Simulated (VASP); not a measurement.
Set up this calculation in VASP 6.6.1, as the native input.

* Task: single point
* Functional: PBE
* Potentials or basis: VASP PAW PBE potentials, release 64 (Hf_pv, O)
* Cutoff: 520 eV
* k mesh: 18 × 18 × 1
* Occupations: gaussian, width 0.1 eV
* Spin: no spin polarisation
* Dipole correction: yes
* Further INCAR settings: ALGO = Normal; EDIFF = 1e-06; NBANDS = 18; NELMDL = -8

The structure of HfO2 lies in POSCAR:

```
HfO2
1.0
    3.1738646352      0.0000002890      0.0000000000
   -1.5869325679      2.7486472578      0.0000000000
    0.0000000000      0.0000000000     30.1194138233
Hf O
1 2
Direct
    0.0000000000      0.0000000000      0.2272626650
    0.0000000000      0.0000000000      0.2897778204
    0.0000000000      0.0000000000      0.3321373289
```

These files were run (other wordings do the same):

INCAR

```
  PREC = Accurate
  ENCUT = 520
  EDIFF = 1E-6
  ISMEAR = 0
  SIGMA = 0.1
  LREAL = F
  LASPH = T
  NELM = 120
  ALGO = Normal
  ISIF = 2
  LWAVE = F
  LCHARG = F
  LDIPOL = T
  IDIPOL = 3
  DIPOL = 0.5 0.5 0.283
  GGA = PE
  NBANDS = 18
  GGA_COMPAT = F
  NELMDL = -8
```

KPOINTS

```
Automatic mesh
0
Gamma
  18 18 1
```

Potentials or basis: VASP PAW PBE potentials, release 64 (Hf_pv, O).

Command:

```bash
$ cat potpaw_PBE.64/Hf_pv/POTCAR potpaw_PBE.64/O/POTCAR > POTCAR
$ mpirun -np 1 vasp_std > vasp.out
```

Results of the run:

* Largest force: 0.714 eV/Å
* Band gap on the k mesh: zero (bands 11 and 12 overlap by 0.40 eV)

Caveat: spin-orbit coupling is left out, which moves the levels of the heavy elements.

It used 520 s of CPU time on 1 thread of Intel(R) Xeon(R) Processor (Emerald Rapids), on a shared host.
